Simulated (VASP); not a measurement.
# Be (Fmmm) in VASP: a series of runs

The runs below take Be through single point, with PBEsol.

Program: VASP 6.6.1. These are calculated values, not measurements. Logs are shortened: lines on timing, memory, paths and dates and some standing lists are left out, and cuts for length are marked.

### Step 1. The cell of the first run

It takes space group Fmmm (No. 69, orthorhombic). The conventional cell has a = 2.270 Å, b = 3.620 Å, c = 8.556 Å, α = 90.00°, β = 90.00°, γ = 90.00°. Within 2.8 Å of Be (site symmetry mm2) lie 11 Be at 2.14 to 2.59 Å.

### Step 2. Single point, PBEsol

File INCAR:

```
PREC = Accurate ; ENCUT = 520
EDIFF = 1E-7 ; ISMEAR = 0
SIGMA = 0.1 ; LREAL = False
LASPH = True ; NELM = 100
ALGO = Normal ; ISIF = 2
LWAVE = False ; LCHARG = False
GGA = PS ; NBANDS = 18
```

File KPOINTS:

```
Automatic mesh
0
Gamma
  6 6 6
```

File POSCAR:

```
Be
1.0
    2.2699607757      3.6197095486      0.0000000000
    2.2699607757     -3.6197095486      0.0000000000
   -1.1349803878      0.0000000000     -4.2779457204
Be
8
Direct
    0.0709315869      0.5709315869      0.2837263475
    0.5709315869      0.5709315869      0.2837263475
    0.0709315869      0.0709315869      0.2837263475
    0.5709315869      0.0709315869      0.2837263475
    0.4290684131      0.9290684131      0.7162736525
    0.9290684131      0.9290684131      0.7162736525
    0.4290684131      0.4290684131      0.7162736525
    0.9290684131      0.4290684131      0.7162736525
```

Potentials or basis: VASP PAW PBE potentials, release 64 (Be).

Launch:

```bash
> cat potpaw_PBE.64/Be/POTCAR > POTCAR
> mpirun -np 1 vasp_std > vasp.out
```

OUTCAR:

```text
PREC = Accurate
   ENCUT = 520
   EDIFF = 1E-7
   ISMEAR = 0
   LREAL = False
   LASPH = True
   NELM = 100
   ISIF = 2
   GGA = PS

 ion  position               nearest neighbor table
   1  0.071  0.571  0.284-   2 2.14   3 2.14   3 2.14   2 2.14   5 2.17   8 2.17   4 2.27   4 2.27

   2  0.571  0.571  0.284-   1 2.14   4 2.14   4 2.14   1 2.14   6 2.17   7 2.17   3 2.27   3 2.27

   3  0.071  0.071  0.284-   1 2.14   4 2.14   1 2.14   4 2.14   7 2.17   6 2.17   2 2.27   2 2.27

   4  0.571  0.071  0.284-   2 2.14   3 2.14   2 2.14   3 2.14   8 2.17   5 2.17   1 2.27   1 2.27

   5  0.429  0.929  0.716-   6 2.14   7 2.14   7 2.14   6 2.14   1 2.17   4 2.17   8 2.27   8 2.27

   6  0.929  0.929  0.716-   5 2.14   8 2.14   8 2.14   5 2.14   2 2.17   3 2.17   7 2.27   7 2.27

   7  0.429  0.429  0.716-   5 2.14   8 2.14   5 2.14   8 2.14   3 2.17   2 2.17   6 2.27   6 2.27

   8  0.929  0.429  0.716-   6 2.14   7 2.14   6 2.14   7 2.14   4 2.17   1 2.17   5 2.27   5 2.27

  LATTYP: Found a base centered monoclinic cell.
 ALAT       =     4.5399215514
 B/A-ratio  =     1.5946132582
 C/A-ratio  =     0.9748948708
 COS(beta)  =    -0.2564379068

  Lattice vectors:

 A1 = (   2.2699607757,   3.6197095486,   0.0000000000)
 A2 = (   2.2699607757,  -3.6197095486,   0.0000000000)
 A3 = (  -1.1349803878,   0.0000000000,  -4.2779457204)

Analysis of symmetry for initial positions (statically):
=====================================================================
 Subroutine PRICEL returns following result:

  LATTYP: Found a face centered orthorhombic cell.
 ALAT       =     2.2699607757
 B/A-ratio  =     1.5946132582
 C/A-ratio  =     3.7691803014

  Lattice vectors:

 A1 = (   0.0000000000,  -1.8098547743,  -4.2779457204)
 A2 = (   1.1349803879,   0.0000000000,  -4.2779457204)
 A3 = (   1.1349803878,  -1.8098547743,   0.0000000000)

   4 primitive cells build up your supercell.

 Routine SETGRP: Setting up the symmetry group for a
 base centered monoclinic supercell.

 Subroutine GETGRP returns: Found  4 space group operations
 (whereof  4 operations were pure point group operations)
 out of a pool of  4 trial point group operations.

The static configuration has the point symmetry C_2h.

Analysis of symmetry for dynamics (positions and initial velocities):
=====================================================================
 Subroutine PRICEL returns following result:

  LATTYP: Found a face centered orthorhombic cell.
 ALAT       =     2.2699607757
 B/A-ratio  =     1.5946132582
 C/A-ratio  =     3.7691803014

  Lattice vectors:

 A1 = (   0.0000000000,  -1.8098547743,  -4.2779457204)
 A2 = (   1.1349803879,   0.0000000000,  -4.2779457204)
 A3 = (   1.1349803878,  -1.8098547743,   0.0000000000)

   4 primitive cells build up your supercell.

 Routine SETGRP: Setting up the symmetry group for a
 base centered monoclinic supercell.

 Subroutine GETGRP returns: Found  4 space group operations
 (whereof  4 operations were pure point group operations)
 out of a pool of  4 trial point group operations.

The dynamic configuration has the point symmetry C_2h.

 Subroutine INISYM returns: Found  4 space group operations
 (whereof  4 operations are pure point group operations),
 and found     4 'primitive' translations

----------------------------------------------------------------------------------------

                                     Primitive cell

  volume of cell :      17.5751

  direct lattice vectors                    reciprocal lattice vectors
     0.000000000 -1.809854774 -4.277945720    -0.440536247 -0.276265260 -0.116878528
     1.134980388  0.000000000 -4.277945720     0.440536247  0.276265260 -0.116878528
     1.134980388 -1.809854774  0.000000000     0.440536247 -0.276265260  0.116878528

  length of vectors
     4.645039708  4.425946234  2.136294639     0.532968356  0.532968356  0.532968356

  position of ions in fractional coordinates (direct lattice)
     0.141863174  0.141863174  0.858136826
     0.858136826  0.858136826  0.141863174

  ion indices of the primitive-cell ions
   primitive index   ion index
                 1           1
                 2           8

----------------------------------------------------------------------------------------

 KPOINTS: Automatic mesh

Automatic generation of k-mesh.
 Grid dimensions read from file:
 generate k-points for:    6    6    6

 Generating k-lattice:

  Cartesian coordinates                     Fractional coordinates (reciprocal lattice)
     0.036711354  0.023022105 -0.009739877     0.166666667  0.000000000  0.000000000
     0.036711354 -0.023022105 -0.009739877     0.000000000  0.166666667  0.000000000
     0.000000000  0.000000000 -0.038959509     0.000000000  0.000000000  0.166666667

  Length of vectors
     0.044414030  0.044414030  0.038959509

  Shift w.r.t. Gamma in fractional coordinates (k-lattice)
     0.000000000  0.000000000  0.000000000

 Subroutine IBZKPT returns following result:
 ===========================================

 Found     68 irreducible k-points:

 Following reciprocal coordinates:
            Coordinates               Weight
  0.000000  0.000000  0.000000      1.000000
  0.166667 -0.000000  0.000000      4.000000
  0.333333  0.000000  0.000000      4.000000
  0.500000  0.000000 -0.000000      2.000000
  0.166667  0.166667  0.000000      2.000000
  0.333333  0.166667 -0.000000      4.000000
[... 16 lines left out ...]
 -0.333333  0.166667  0.166667      4.000000
 -0.166667  0.166667  0.166667      4.000000
 [... further k-points ...]
   k-points           NKPTS =     68   k-points in BZ     NKDIM =     68   number of bands    NBANDS=     18
   number of dos      NEDOS =    301   number of ions     NIONS =      8
   total plane-waves  NPLWV =  36864
   dimension x,y,z NGX =    32 NGY =   32 NGZ =   36
   dimension x,y,z NGXF=    64 NGYF=   64 NGZF=   72
   ions per type =               8
   NGX,Y,Z   is equivalent  to a cutoff of  12.45, 12.45, 13.52 a.u.
   NGXF,Y,Z  is equivalent  to a cutoff of  24.90, 24.90, 27.04 a.u.
 SYSTEM =  unknown system
   PREC   = accura    normal or accurate (medium, high low for compatibility)
   ISTART =      0    job   : 0-new  1-cont  2-samecut
   ICHARG =      2    charge: 1-file 2-atom 10-const
   ISPIN  =      1    spin polarized calculation?
   LNONCOLLINEAR =      F non collinear calculations
   LSORBIT =      F    spin-orbit coupling
   LASPH  =      T    aspherical Exc in radial PAW
   ENCUT  =  520.0 eV  38.22 Ry    6.18 a.u.   7.94  7.94  8.23*2*pi/ulx,y,z
   NELM   =    100;   NELMIN=  2; NELMDL= -5     # of ELM steps
   EDIFF  = 0.1E-06   stopping-criterion for ELM
   LREAL  =      F    real-space projection
   EDIFFG = 0.1E-05   stopping-criterion for IOM
   NSW    =      0    number of steps for IOM
   IBRION =     -1    ionic relax: 0-MD 1-quasi-New 2-CG
   NFREE  =      0    steps in history (QN), initial steepest desc. (CG)
   ISIF   =      2    stress and relaxation
   ISYM   =      2    0-nonsym 1-usesym 2-fastsym
   POTIM  = 0.5000    time-step for ionic-motion
   TEBEG  =    0.0;   TEEND  =   0.0 temperature during run
   PSTRESS=    0.0 pullay stress
   NELECT =      16.0000    total number of electrons
   NUPDOWN=      -1.0000    fix difference up-down
   EMIN   =  10.00;   EMAX   =-10.00  energy-range for DOS
   EFERMI =   0.00;   METHOD = LEGACY
   ISMEAR =     0;   SIGMA  =   0.10  broadening in eV -4-tet -1-fermi 0-gaus
   EFERMI_NEDOS =   21; number of points for ismear=-14 and -15
   IALGO  =     38    algorithm
   IMIX   =      4    mixing-type and parameters
     AMIX     =   0.40;   BMIX     =  1.00
     AMIX_MAG =   1.60;   BMIX_MAG =  1.00
  volume/ion in A,a.u.               =       8.79        59.30
  Fermi-wavevector in a.u.,A,eV,Ry     =   0.999530  1.888837 13.593032  0.999060
  Thomas-Fermi vector in A             =   2.131826
   LORBIT       =      0    0 simple, 1 ext, 2 COOP (PROOUT), +10 PAW based schemes
   GGA     = PS    functional components
   LHFCALC =     F    Hartree Fock is set to
   AEXX    =    0.0000 exact exchange contribution
   IVDW    =     0    specifies the selected vdW correction
   LEPSILON=     F    determine dielectric tensor
   LRPA    =     F    only Hartree local field effects (RPA)
 non-spin polarized calculation
 Gauss-broadening in eV      SIGMA  =   0.10
  energy-cutoff  :      520.00
  volume of cell :       70.30
 maximum number of plane-waves:      1916
   NGX = 15   NGY = 15   NGZ = 17

 number of electron      16.0000000 magnetization

 Free energy of the ion-electron system (eV)
  ---------------------------------------------------
  ext. energy  EPLUGINS =         0.00000000
  ---------------------------------------------------
  free energy    TOTEN  =       -29.26315107 eV

  energy without entropy =      -29.25520085  energy(sigma->0) =      -29.25917596

 E-fermi :   5.7176     XC(G=0): -10.2129

 val. band max:        5.7118699019   @ k =  -0.3333  -0.3333   0.1667
 cond. band min:       5.7363213310   @ k =  -0.1667   0.1667   0.1667
 fundamental gap:      0.0244514291
 Fermi energy:         5.7176469009

 k-point     1 :       0.0000    0.0000    0.0000
  band No.  band energies     occupation
      1      -4.7239      2.00000
      2       0.6837      2.00000
      3       1.9668      2.00000
      4       2.0166      2.00000
      5       2.0166      2.00000
      6       3.1402      2.00000
[... 10 lines left out ...]
     17      13.4315      0.00000
     18      14.5800      0.00000

 k-point     2 :       0.1667   -0.0000    0.0000
  band No.  band energies     occupation
      1      -4.5062      2.00000
      2       0.5328      2.00000
      3       0.8641      2.00000
      4       1.7163      2.00000
      5       1.8166      2.00000
      6       3.7316      2.00000
[... 10 lines left out ...]
     17      12.8319      0.00000
     18      13.7483      0.00000

 k-point     3 :       0.3333    0.0000    0.0000
  band No.  band energies     occupation
      1      -3.8539      2.00000
      2      -1.2822      2.00000
      3       1.3864      2.00000
      4       1.4150      2.00000
      5       1.5349      2.00000
      6       3.1585      2.00000
[... 10 lines left out ...]
     17      12.5643      0.00000
     18      14.3520      0.00000

 k-point     4 :       0.5000    0.0000   -0.0000
  band No.  band energies     occupation
      1      -2.7722      2.00000
      2      -2.7722      2.00000
      3       1.3610      2.00000
      4       1.3610      2.00000
      5       2.1951      2.00000
      6       2.1951      2.00000
[... 10 lines left out ...]
     17      14.0504      0.00000
     18      14.0504      0.00000

 k-point     5 :       0.1667    0.1667    0.0000
  band No.  band energies     occupation
      1      -4.0879      2.00000
      2      -0.1572      2.00000
      3      -0.1572      2.00000
      4       1.1013      2.00000
      5       2.8027      2.00000
      6       4.0113      2.00000
[... 10 lines left out ...]
     17      12.7406      0.00000
     18      12.7406      0.00000

 k-point     6 :       0.3333    0.1667   -0.0000
  band No.  band energies     occupation
      1      -3.2346      2.00000
      2      -1.8456      2.00000
      3      -0.4570      2.00000
      4       1.6831      2.00000
      5       3.1725      2.00000
      6       3.3504      2.00000
[... 307 lines left out ...]
 k-point    21 :       0.3333    0.1667    0.1667
  band No.  band energies     occupation
      1      -2.8583      2.00000
      2      -1.9248      2.00000
      3      -0.5363      2.00000
      4       0.1695      2.00000
      5       3.7437      2.00000
      6       4.0563      2.00000
[... 10 lines left out ...]
     17      14.2249      0.00000
     18      14.5308      0.00000

 k-point    22 :       0.5000    0.1667    0.1667
  band No.  band energies     occupation
      1      -3.1521      2.00000
      2      -1.5206      2.00000
      3      -0.3782      2.00000
      4       1.0784      2.00000
      5       2.2276      2.00000
      6       3.7573      2.00000
[... 10 lines left out ...]
     17      13.6000      0.00000
     18      14.0583      0.00000

 k-point    23 :      -0.3333    0.1667    0.1667
  band No.  band energies     occupation
      1      -3.9574      2.00000
      2       0.1423      2.00000
      3       0.1870      2.00000
      4       0.8589      2.00000
      5       2.2413      2.00000
      6       2.7161      2.00000
[... 10 lines left out ...]
     17      14.5851      0.00000
     18      14.9527      0.00000

 k-point    24 :      -0.1667    0.1667    0.1667
  band No.  band energies     occupation
      1      -4.3317      2.00000
      2      -0.0183      2.00000
      3       0.9887      2.00000
      4       1.3368      2.00000
      5       2.0967      2.00000
      6       2.9119      2.00000
[... 10 lines left out ...]
     17      13.4045      0.00000
     18      15.8068      0.00000

 [... further k-points ...]
[... 5 lines left out ...]
  --------------------------------------------------------------------------------------
  -------------------------------------------------------------------------------------
  Total        0.4619736     -0.2430077      0.3072297      0.0000000      0.0000000     -0.0532482
  in kB       10.5285945     -5.5382586      7.0019092      0.0000000      0.0000000     -1.2135514
  external PRESSURE =       3.9974150 kB  Pullay stress =       0.0000000 kB

 VOLUME and BASIS-vectors are now :
 -----------------------------------------------------------------------------
  energy-cutoff  :      520.00
  volume of cell :       70.30
      direct lattice vectors                 reciprocal lattice vectors
     2.269960776  3.619709549  0.000000000     0.220268123  0.138132630 -0.058439264
     2.269960776 -3.619709549  0.000000000     0.220268123 -0.138132630 -0.058439264
    -1.134980388  0.000000000 -4.277945720     0.000000000  0.000000000 -0.233757057

 POSITION                                       TOTAL-FORCE (eV/Angst)
 -----------------------------------------------------------------------------------
      1.13498     -1.80985     -1.21377        -0.000965      0.000000     -0.001887
      2.26996      0.00000     -1.21377        -0.000965      0.000000     -0.001887
      0.00000      0.00000     -1.21377        -0.000965      0.000000     -0.001887
      1.13498      1.80985     -1.21377        -0.000965      0.000000     -0.001887
      2.26996     -1.80985     -3.06418         0.000965      0.000000      0.001887
      3.40494      0.00000     -3.06418         0.000965      0.000000      0.001887
      1.13498      0.00000     -3.06418         0.000965      0.000000      0.001887
      2.26996      1.80985     -3.06418         0.000965      0.000000      0.001887
 -----------------------------------------------------------------------------------
    total drift:                                0.000000      0.000000     -0.000000

  FREE ENERGIE OF THE ION-ELECTRON SYSTEM (eV)
  ---------------------------------------------------
  free  energy   TOTEN  =       -29.2631510703 eV

  energy  without entropy=      -29.2552008489  energy(sigma->0) =      -29.25917596
```

It took 27 s on 1 thread of Intel Xeon 6975P-C (Granite Rapids), shared host; peak memory 0.21 GiB.

Results:

```yaml
Free_energy: -29.2632 eV
Pressure: 0.4 GPa
Band_gap_on_the_k_mesh: zero (bands 8 and 9 overlap by 1.62 eV)
```

Forces in eV/Å, atoms in the order of the input:
```
Be  -0.001  0.000 -0.002
Be  -0.001  0.000 -0.002
Be  -0.001  0.000 -0.002
Be  -0.001  0.000 -0.002
Be   0.001  0.000  0.002
Be   0.001  0.000  0.002
Be   0.001  0.000  0.002
Be   0.001  0.000  0.002
```

Stress tensor (GPa, compression positive):
```
 1.05  0.00 -0.12
 0.00 -0.55  0.00
-0.12  0.00  0.70
```

Levels at points of the mesh, in eV from the Fermi level:
| k point | band 5 | band 6 | band 7 | band 8 | band 9 | band 10 | band 11 | band 12 |
| --- | --- | --- | --- | --- | --- | --- | --- | --- |
| (0.00, 0.00, 0.00) | -3.70 | -2.58 | -2.58 | -2.21 | 1.52 | 1.77 | 1.77 | 1.82 |
| (0.50, 0.00, 0.00) | -3.52 | -3.52 | -0.06 | -0.06 | 0.31 | 0.31 | 2.94 | 2.94 |
| (0.50, 0.50, 0.00) | -2.29 | -2.29 | -1.36 | -1.36 | -0.82 | -0.82 | 3.70 | 3.70 |
| (0.00, 0.00, 0.50) | -2.73 | -2.58 | -2.58 | -0.74 | 1.77 | 1.77 | 1.93 | 3.12 |
| (0.50, 0.00, 0.50) | -3.72 | -3.72 | -1.58 | -1.58 | 3.44 | 3.44 | 3.68 | 3.68 |
| (0.50, 0.50, 0.50) | -4.73 | -4.73 | -1.36 | -1.36 | 3.70 | 3.70 | 4.28 | 4.28 |

Caveat: the PAW data sets were made with another functional, which shifts forces and pressure a little.

(Part 1 of 2 ends here.)

The gap in the log of VASP goes by the Fermi energy; the results here count the filled bands.